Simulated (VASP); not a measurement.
Set up this calculation in VASP 6.6.1, as the native input.

```yaml
Task: single point
Functional: PBE
Potentials_or_basis: VASP PAW PBE potentials, release 64 (Mn_pv, O)
Cutoff: 520 eV
k_mesh: 21 × 21 × 21
Occupations: fermi-dirac, width 0.0612256 eV
Spin: no spin polarisation
Dipole_correction: no
Further_INCAR_settings: ALGO = Normal; EDIFF = 1e-07; NBANDS = 20
```

The structure of MnO2 (fluorite type) lies in POSCAR:

```
MnO2
1.0
    0.0000000000      2.2627424124      2.2627424124
    2.2627424124      0.0000000000      2.2627424124
    2.2627424124      2.2627424124      0.0000000000
Mn O
1 2
Direct
    0.0000000000      0.0000000000      0.0000000000
    0.2500000000      0.2500000000      0.2500000000
    0.7500000000      0.7500000000      0.7500000000
```

The input as run:

INCAR

```
SYSTEM = MnO2
  PREC = Accurate
  ENCUT = 520
  EDIFF = 1E-7
  ISMEAR = -1
  SIGMA = 0.06122561905347299
  LREAL = .False.
  LASPH = .True.
  NELM = 80
  ALGO = Normal
  ISIF = 2
  LWAVE = .False.
  LCHARG = .False.
  GGA = PE
  NBANDS = 20
```

KPOINTS

```
Automatic mesh
0
Gamma
  21 21 21
  0 0 0
```

Potentials or basis: VASP PAW PBE potentials, release 64 (Mn_pv, O).

Launch:

```sh
$ cat potpaw_PBE.64/Mn_pv/POTCAR potpaw_PBE.64/O/POTCAR > POTCAR
$ mpirun -np 1 vasp_std > vasp.out
```

Results of the run:

* Pressure: 20.9 GPa
* Band gap on the k mesh: zero (an odd number of electrons rules out a gap without spin polarisation)

Caveat: the cell stands under pressure; an odd number of electrons without spin polarisation forces a metal; a magnetic or distorted state may lie lower; the run has no spin polarisation; semilocal functionals often make such compounds metallic where correlation or magnetic order opens a gap, which also shifts bond lengths.

Run time: 3 min on 1 thread of Intel Xeon 8259CL (shared host), peak memory 0.24 GiB.
